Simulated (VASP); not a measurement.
Runs of VASP 6.6.1 on KI. The structure is that of space group Fm-3m (No. 225), or close to it. The cells are those of the table. 

```csv
cell,gap on the mesh (eV),pressure (GPa)
"a = 4.935, b = 4.984 Å, angles 59.7, 60.7, 59.7°, 2 atoms",4.67,(a)
"a = 5.009, b = 4.984 Å, angles 60.2, 59.7, 60.2°, 2 atoms",4.60,0.1
"a = 4.960, b = 4.984 Å, angles 59.8, 60.3, 59.8°, 2 atoms",4.65,(b)
"a = 5.085, b = 4.984 Å, angles 60.7, 58.7, 60.7°, 2 atoms",4.52,-0.2
"a = 5.072, b = 4.984 Å, angles 60.6, 58.9, 60.6°, 2 atoms",4.53,-0.1
"a = 5.060, b = 4.984 Å, angles 60.5, 59.0, 60.5°, 2 atoms",(c),-0.1
"a = 5.035, b = 4.984 Å, angles 60.3, 59.3, 60.3°, 2 atoms",4.57,0.0
```

Alike in all rows: task single point; level r2SCAN; potentials or basis VASP PAW PBE potentials, release 64 (K_sv, I); no spin polarisation; k mesh 6 × 6 × 6; cutoff (eV) 550; smearing gaussian 0.05 eV.

**Question.** Fill in the values left out.

**Answer.** (a) 0.6; (b) 0.4; (c) 4.55.

Caveats: the PAW data sets were made with another functional, which shifts forces and pressure a little; spin-orbit coupling is left out, which moves the levels of the heavy elements.

A k mesh can miss the band edges, and the runs leave out spin-orbit coupling on I.

Timing: 7 timed runs behind this (r2SCAN single point; inputs of 2 atoms) took 1.7 to 1.9 min of wall time each (median 1.7 min), on one MPI rank of Intel Xeon Platinum 8488C (Sapphire Rapids). Launch command: `mpirun -np 1 vasp_std > vasp.out`. The hosts were shared with other jobs.
